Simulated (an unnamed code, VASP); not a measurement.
**Nb16N: VASP beside the unnamed code**

```xyz
17
Lattice="6.6171 0.0000 0.0000 0.0000 6.6171 0.0000 0.0000 0.0000 6.6171" Properties=species:S:1:pos:R:3 pbc="T T T"
Nb    0.0502   -0.0515   -0.0038
Nb    1.6554    1.6510    1.6416
Nb   -0.0324    0.0310    3.3048
Nb    1.6557    1.6513    4.9683
Nb    0.0497    3.3550   -0.0034
Nb    1.6553    4.9596    1.6741
Nb   -0.0332    3.2705    3.3052
Nb    1.6559    4.9598    4.9357
Nb    3.2610   -0.0515   -0.0038
Nb    4.9639    1.6505    1.3624
Nb    3.3442    0.0312    3.3048
Nb    4.9643    1.6526    5.2477
Nb    3.2607    3.3549   -0.0035
Nb    4.9638    4.9592    1.6421
Nb    3.3435    3.2708    3.3052
Nb    4.9644    4.9606    4.9676
N     4.9643    1.6500    3.3051
```

Alike in both runs: task single point; functional PBE; k mesh 5 × 5 × 5; occupations methfessel-paxton of order 1, width 0.1 eV; no spin polarisation.

|  | VASP | unnamed code |
| --- | --- | --- |
| version | VASP 6.6.1 | unnamed code |
| potentials or method | VASP PAW PBE potentials, release 64 (Nb_sv, N) | plane-wave PAW DFT |
| plane-wave cutoff (eV) | 520 | 420 |
| valence electrons in the cell | 213 | 213 |

```csv
,VASP,unnamed code,unnamed code less VASP
rms of the force components (eV/Å),0.105,0.106,+0.0007
```

Atom by atom the forces differ by 0.004 eV/Å (rms over components).

Cost of the runs:

- unnamed code: 18 s of wall time on 8 threads of an Intel Xeon 6975P-C (Granite Rapids), started by `dft run input.yaml --threads 8 --pin off --max-ram 18841MiB --backend cpu --events-out ev --progress --plain --runs-dir out`.

Each time is that of a single run on a shared host, so it is rough. A run may also have computed things that aren't shown. The unnamed code was a development build. These times show the scale of the cost.
